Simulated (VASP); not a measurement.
# Rh (Fm-3m) in VASP: single point with PBE

Aim: the single point of Rh with PBE.

Program: VASP 6.6.1. These are calculated values, not measurements. Logs are shortened: lines on timing, memory, paths and dates and some standing lists are left out, and cuts for length are marked.

### 1 The cell of the first run

The structure is cubic, space group Fm-3m (No. 225). Conventional cell: a = 3.830 Å, b = 3.830 Å, c = 3.830 Å, α = 90.00°, β = 90.00°, γ = 90.00°. Rh (site symmetry m-3m) has 12 Rh at 2.71 Å within 3.6 Å.

### 2 Single point, PBE

INCAR reads:

```
ALGO = Normal
EDIFF = 1E-6
ENCUT = 500
GGA = PE
GGA_COMPAT = False
ISIF = 2
ISMEAR = 0
LASPH = True
LCHARG = True
LELF = True
LREAL = False
LVHAR = True
LWAVE = False
NBANDS = 14
NELM = 120
PREC = Accurate
SIGMA = 0.1
```

KPOINTS reads:

```
k-points
0
Gamma
  18 18 18
```

POSCAR reads:

```
Rh
1.0
    0.0000000000      1.9149195529      1.9149195529
    1.9149195529      0.0000000000      1.9149195529
    1.9149195529      1.9149195529      0.0000000000
Rh
1
Direct
    0.0000000000      0.0000000000      0.0000000000
```

Potentials or basis: VASP PAW PBE potentials, release 64 (Rh_pv).

The run is started by

```console
$ cat potpaw_PBE.64/Rh_pv/POTCAR > POTCAR
$ mpirun -np 1 vasp_std > vasp.out
```

OUTCAR:

```text
EDIFF = 1E-6
   ENCUT = 500
   GGA = PE
   ISIF = 2
   ISMEAR = 0
   LASPH = True
   LREAL = False
   NELM = 120
   PREC = Accurate

 ion  position               nearest neighbor table
   1  0.000  0.000  0.000-

  LATTYP: Found a face centered cubic cell.
 ALAT       =     3.8298391058

  Lattice vectors:

 A1 = (   0.0000000000,   1.9149195529,   1.9149195529)
 A2 = (   1.9149195529,   0.0000000000,   1.9149195529)
 A3 = (   1.9149195529,   1.9149195529,   0.0000000000)

Analysis of symmetry for initial positions (statically):
=====================================================================
 Subroutine PRICEL returns:
 Original cell was already a primitive cell.

 Routine SETGRP: Setting up the symmetry group for a
 face centered cubic supercell.

 Subroutine GETGRP returns: Found 48 space group operations
 (whereof 48 operations were pure point group operations)
 out of a pool of 48 trial point group operations.

The static configuration has the point symmetry O_h .

Analysis of symmetry for dynamics (positions and initial velocities):
=====================================================================
 Subroutine PRICEL returns:
 Original cell was already a primitive cell.

 Routine SETGRP: Setting up the symmetry group for a
 face centered cubic supercell.

 Subroutine GETGRP returns: Found 48 space group operations
 (whereof 48 operations were pure point group operations)
 out of a pool of 48 trial point group operations.

The dynamic configuration has the point symmetry O_h .

 Subroutine INISYM returns: Found 48 space group operations
 (whereof 48 operations are pure point group operations),
 and found     1 'primitive' translations

----------------------------------------------------------------------------------------

                                     Primitive cell

  volume of cell :      14.0437

  direct lattice vectors                    reciprocal lattice vectors
     0.000000000  1.914919553  1.914919553    -0.261107575  0.261107575  0.261107575
     1.914919553  0.000000000  1.914919553     0.261107575 -0.261107575  0.261107575
     1.914919553  1.914919553  0.000000000     0.261107575  0.261107575 -0.261107575

  length of vectors
     2.708105203  2.708105203  2.708105203     0.452251585  0.452251585  0.452251585

  position of ions in fractional coordinates (direct lattice)
     0.000000000  0.000000000  0.000000000

  ion indices of the primitive-cell ions
   primitive index   ion index
                 1           1

----------------------------------------------------------------------------------------

 KPOINTS: k-points

Automatic generation of k-mesh.
 Grid dimensions read from file:
 generate k-points for:   18   18   18

 Generating k-lattice:

  Cartesian coordinates                     Fractional coordinates (reciprocal lattice)
    -0.014505976  0.014505976  0.014505976     0.055555556  0.000000000  0.000000000
     0.014505976 -0.014505976  0.014505976     0.000000000  0.055555556  0.000000000
     0.014505976  0.014505976 -0.014505976     0.000000000  0.000000000  0.055555556

  Length of vectors
     0.025125088  0.025125088  0.025125088

  Shift w.r.t. Gamma in fractional coordinates (k-lattice)
     0.000000000  0.000000000  0.000000000

 Subroutine IBZKPT returns following result:
 ===========================================

 Found    195 irreducible k-points:

 Following reciprocal coordinates:
            Coordinates               Weight
  0.000000  0.000000  0.000000      1.000000
  0.055556  0.000000  0.000000      8.000000
  0.111111  0.000000  0.000000      8.000000
  0.166667  0.000000  0.000000      8.000000
  0.222222  0.000000  0.000000      8.000000
  0.277778  0.000000  0.000000      8.000000
[... 16 lines left out ...]
 -0.277778  0.055556  0.000000     24.000000
 -0.222222  0.055556  0.000000     24.000000
 [... further k-points ...]
   k-points           NKPTS =    195   k-points in BZ     NKDIM =    195   number of bands    NBANDS=     14
   number of dos      NEDOS =    301   number of ions     NIONS =      1
   total plane-waves  NPLWV =   8000
   dimension x,y,z NGX =    20 NGY =   20 NGZ =   20
   dimension x,y,z NGXF=    40 NGYF=   40 NGZF=   40
   ions per type =               1
   NGX,Y,Z   is equivalent  to a cutoff of  12.28, 12.28, 12.28 a.u.
   NGXF,Y,Z  is equivalent  to a cutoff of  24.56, 24.56, 24.56 a.u.
 SYSTEM =  unknown system
   PREC   = accura    normal or accurate (medium, high low for compatibility)
   ISTART =      0    job   : 0-new  1-cont  2-samecut
   ICHARG =      2    charge: 1-file 2-atom 10-const
   ISPIN  =      1    spin polarized calculation?
   LNONCOLLINEAR =      F non collinear calculations
   LSORBIT =      F    spin-orbit coupling
   LASPH  =      T    aspherical Exc in radial PAW
   ENCUT  =  500.0 eV  36.75 Ry    6.06 a.u.   4.94  4.94  4.94*2*pi/ulx,y,z
   NELM   =    120;   NELMIN=  2; NELMDL= -5     # of ELM steps
   EDIFF  = 0.1E-05   stopping-criterion for ELM
   LREAL  =      F    real-space projection
   EDIFFG = 0.1E-04   stopping-criterion for IOM
   NSW    =      0    number of steps for IOM
   IBRION =     -1    ionic relax: 0-MD 1-quasi-New 2-CG
   NFREE  =      0    steps in history (QN), initial steepest desc. (CG)
   ISIF   =      2    stress and relaxation
   ISYM   =      2    0-nonsym 1-usesym 2-fastsym
   POTIM  = 0.5000    time-step for ionic-motion
   TEBEG  =    0.0;   TEEND  =   0.0 temperature during run
   PSTRESS=    0.0 pullay stress
   NELECT =      15.0000    total number of electrons
   NUPDOWN=      -1.0000    fix difference up-down
   EMIN   =  10.00;   EMAX   =-10.00  energy-range for DOS
   EFERMI =   0.00;   METHOD = LEGACY
   ISMEAR =     0;   SIGMA  =   0.10  broadening in eV -4-tet -1-fermi 0-gaus
   EFERMI_NEDOS =   21; number of points for ismear=-14 and -15
   IALGO  =     38    algorithm
   IMIX   =      4    mixing-type and parameters
     AMIX     =   0.40;   BMIX     =  1.00
     AMIX_MAG =   1.60;   BMIX_MAG =  1.00
  volume/ion in A,a.u.               =      14.04        94.77
  Fermi-wavevector in a.u.,A,eV,Ry     =   1.673445  3.162352 38.101992  2.800417
  Thomas-Fermi vector in A             =   2.758415
   LORBIT       =      0    0 simple, 1 ext, 2 COOP (PROOUT), +10 PAW based schemes
   GGA     = PE    functional components
   LHFCALC =     F    Hartree Fock is set to
   AEXX    =    0.0000 exact exchange contribution
   IVDW    =     0    specifies the selected vdW correction
   LEPSILON=     F    determine dielectric tensor
   LRPA    =     F    only Hartree local field effects (RPA)
 non-spin polarized calculation
 Gauss-broadening in eV      SIGMA  =   0.10
  energy-cutoff  :      500.00
  volume of cell :       14.04
 maximum number of plane-waves:       368
   NGX =  9   NGY =  9   NGZ =  9

 number of electron      15.0000003 magnetization

 Free energy of the ion-electron system (eV)
  ---------------------------------------------------
  ext. energy  EPLUGINS =         0.00000000
  ---------------------------------------------------
  free energy    TOTEN  =        -7.26166067 eV

  energy without entropy =       -7.25449791  energy(sigma->0) =       -7.25807929

 E-fermi :  11.5202     XC(G=0): -13.8959

 val. band max:       11.5200085127   @ k =   0.5000   0.3889   0.0556
 cond. band min:      11.5281430918   @ k =  -0.4444   0.3333   0.1667
 fundamental gap:      0.0081345791
 Fermi energy:        11.5202000654

 k-point     1 :       0.0000    0.0000    0.0000
  band No.  band energies     occupation
      1     -34.8307      2.00000
      2     -34.8307      2.00000
      3     -34.8307      2.00000
      4       3.7152      2.00000
      5       8.5370      2.00000
      6       8.5370      2.00000
      7       8.5370      2.00000
      8      10.5527      2.00000
      9      10.5527      2.00000
     10      27.5275      0.00000
     11      32.1003      0.00000
     12      32.8678      0.00000
     13      32.8678      0.00000
     14      32.8678      0.00000

 k-point     2 :       0.0556    0.0000    0.0000
  band No.  band energies     occupation
      1     -34.8519      2.00000
      2     -34.8336      2.00000
      3     -34.8336      2.00000
      4       3.8375      2.00000
      5       8.4836      2.00000
      6       8.5845      2.00000
      7       8.5845      2.00000
      8      10.5264      2.00000
      9      10.5264      2.00000
     10      27.7012      0.00000
     11      32.0915      0.00000
     12      32.1763      0.00000
     13      33.0430      0.00000
     14      33.0430      0.00000

 k-point     3 :       0.1111    0.0000    0.0000
  band No.  band energies     occupation
      1     -34.9126      2.00000
      2     -34.8419      2.00000
      3     -34.8419      2.00000
      4       4.1885      2.00000
      5       8.3497      2.00000
      6       8.7084      2.00000
      7       8.7084      2.00000
      8      10.4698      2.00000
      9      10.4698      2.00000
     10      28.1614      0.00000
     11      30.7135      0.00000
     12      32.1019      0.00000
     13      33.5507      0.00000
     14      33.5507      0.00000

 k-point     4 :       0.1667    0.0000    0.0000
  band No.  band energies     occupation
      1     -35.0050      2.00000
      2     -34.8545      2.00000
      3     -34.8545      2.00000
      4       4.7111      2.00000
      5       8.2189      2.00000
      6       8.8471      2.00000
      7       8.8471      2.00000
      8      10.4540      2.00000
      9      10.4540      2.00000
     10      28.6272      0.00000
     11      29.1754      0.00000
     12      32.1006      0.00000
     13      34.3344      0.00000
     14      34.3344      0.00000

 k-point     5 :       0.2222    0.0000    0.0000
  band No.  band energies     occupation
      1     -35.1171      2.00000
      2     -34.8700      2.00000
      3     -34.8700      2.00000
      4       5.2678      2.00000
      5       8.2548      2.00000
      6       8.9053      2.00000
      7       8.9053      2.00000
      8      10.5807      2.00000
      9      10.5807      2.00000
     10      27.3271      0.00000
     11      29.0869      0.00000
[... 276 lines left out ...]
 k-point    22 :      -0.3333    0.0556    0.0000
  band No.  band energies     occupation
      1     -35.3733      2.00000
      2     -34.9286      2.00000
      3     -34.9014      2.00000
      4       5.8091      2.00000
      5       8.6238      2.00000
      6       8.7267      2.00000
      7       9.6630      2.00000
      8      11.1818      2.00000
      9      11.9892      0.00000
     10      23.1871      0.00000
     11      28.0607      0.00000
     12      32.1001      0.00000
     13      33.0668      0.00000
     14      35.0523      0.00000

 k-point    23 :      -0.2778    0.0556    0.0000
  band No.  band energies     occupation
      1     -35.2722      2.00000
      2     -34.9148      2.00000
      3     -34.8851      2.00000
      4       5.7921      2.00000
      5       8.6663      2.00000
      6       8.8668      2.00000
      7       8.8773      2.00000
      8      10.7307      2.00000
      9      11.4644      1.57026
     10      25.0398      0.00000
     11      28.6999      0.00000
     12      32.1003      0.00000
     13      33.8761      0.00000
     14      36.4366      0.00000

 k-point    24 :      -0.2222    0.0556    0.0000
  band No.  band energies     occupation
      1     -35.1586      2.00000
      2     -34.8979      2.00000
      3     -34.8684      2.00000
      4       5.5245      2.00000
      5       8.2037      2.00000
      6       8.9166      2.00000
      7       8.9677      2.00000
      8      10.3709      2.00000
      9      11.0281      2.00000
     10      26.8273      0.00000
     11      29.1382      0.00000
     12      32.1004      0.00000
     13      34.1739      0.00000
     14      36.0390      0.00000

 [... further k-points ...]

------------------------ aborting loop because EDIFF is reached ----------------------------------------

  FORCE on cell =-STRESS in cart. coord.  units (eV):
  Direction    XX          YY          ZZ          XY          YZ          ZX
  --------------------------------------------------------------------------------------
  -------------------------------------------------------------------------------------
  Total        0.0087317      0.0087317      0.0087317     -0.0000000      0.0000000      0.0000000
  in kB        0.9961597      0.9961597      0.9961597     -0.0000000      0.0000000      0.0000000
  external PRESSURE =       0.9961597 kB  Pullay stress =       0.0000000 kB

 VOLUME and BASIS-vectors are now :
 -----------------------------------------------------------------------------
  energy-cutoff  :      500.00
  volume of cell :       14.04
      direct lattice vectors                 reciprocal lattice vectors
     0.000000000  1.914919553  1.914919553    -0.261107575  0.261107575  0.261107575
     1.914919553  0.000000000  1.914919553     0.261107575 -0.261107575  0.261107575
     1.914919553  1.914919553  0.000000000     0.261107575  0.261107575 -0.261107575

 POSITION                                       TOTAL-FORCE (eV/Angst)
 -----------------------------------------------------------------------------------
      0.00000      0.00000      0.00000         0.000000     -0.000000      0.000000
 -----------------------------------------------------------------------------------
    total drift:                                0.000000      0.000000      0.000000

  FREE ENERGIE OF THE ION-ELECTRON SYSTEM (eV)
  ---------------------------------------------------
  free  energy   TOTEN  =        -7.2616606730 eV

  energy  without entropy=       -7.2544979143  energy(sigma->0) =       -7.25807929
```

Run time: 25 s. Hardware: 1 thread of Intel Xeon (Emerald Rapids), shared host; peak memory 0.15 GiB.

Results:

```yaml
Free_energy: -7.2617 eV
Pressure: 0.1 GPa
Band_gap_on_the_k_mesh: zero (an odd number of electrons rules out a gap without spin polarisation)
```

Levels at points of the mesh, in eV from the Fermi level:
```
           k point  band 5  band 6  band 7  band 8  band 9  band 10
(0.00, 0.00, 0.00)   -2.98   -2.98   -2.98   -0.97   -0.97    16.01
(0.50, 0.00, 0.00)   -3.06   -3.06    0.54    0.54    0.75     8.42
(0.50, 0.50, 0.00)   -5.76    0.51    0.94    0.94    3.24    12.00
```
